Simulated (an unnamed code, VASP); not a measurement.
HfN: VASP beside the unnamed code

```xyz
2
Lattice="0.0000 2.4548 2.7310 2.4548 0.0000 2.7310 2.4548 2.4548 0.0000" Properties=species:S:1:pos:R:3 pbc="T T T"
Hf    0.0000    0.0000    0.0000
N     3.6822    3.6822    4.0965
```

Change from the starting cell: strain +0.1125 x Voigt [0, 0, 1, 0, 0, 0], atoms carried along.

Alike in both runs: task single point; functional r2SCAN; k mesh 16 × 16 × 16; occupations gaussian, width 0.15 eV; no spin polarisation.

|  | VASP | unnamed code |
| --- | --- | --- |
| version | VASP 6.6.1 | unnamed code |
| potentials or method | VASP PAW PBE potentials, release 64 (Hf_pv, N) | scalar-relativistic, plane waves, PAW |
| plane-wave cutoff (eV) | 520 | 500 |
| valence electrons in the cell | 15 | 31 |

|  | VASP | unnamed code | unnamed code less VASP |
| --- | --- | --- | --- |
| gap on the k mesh at the Fermi level (eV) | none | none | - |
| pressure (GPa) | -20.5 | -19.2 | +1.32 |
| traceless stress, the component that is largest in VASP (GPa) | -12.76 | -12.64 | +0.119 |

VASP's potentials were made for PBE, not for r2SCAN. A gap of «none» marks a metal or a gap that the smearing closes. With one functional, cell and mesh, what is left measures potentials, basis and numerics. VASP's potentials hold 15 valence electrons a cell and the unnamed code's 31, so a difference there can come from the potentials and not from the codes.

Neither program's run includes spin-orbit coupling.

Time and hardware:

|  | VASP | unnamed code |
| --- | --- | --- |
| wall time | not given | 86 s |
| run on | 1 core | 1 thread |
| processor | Intel Xeon Platinum 8375C (Ice Lake) | Intel Xeon at 2.5 GHz (Skylake/Cascade Lake) |
| launch command | `mpirun -np 1 vasp_std > vasp.out` | `dft run input.yaml --threads 1 --pin off --max-ram 2560MiB --backend cpu --events-out ev --progress --plain --runs-dir out` |

Each time is that of a single run on a shared host, so it is rough. A run may also have computed things that aren't shown. The unnamed code was a development build. These times show the scale of the cost.
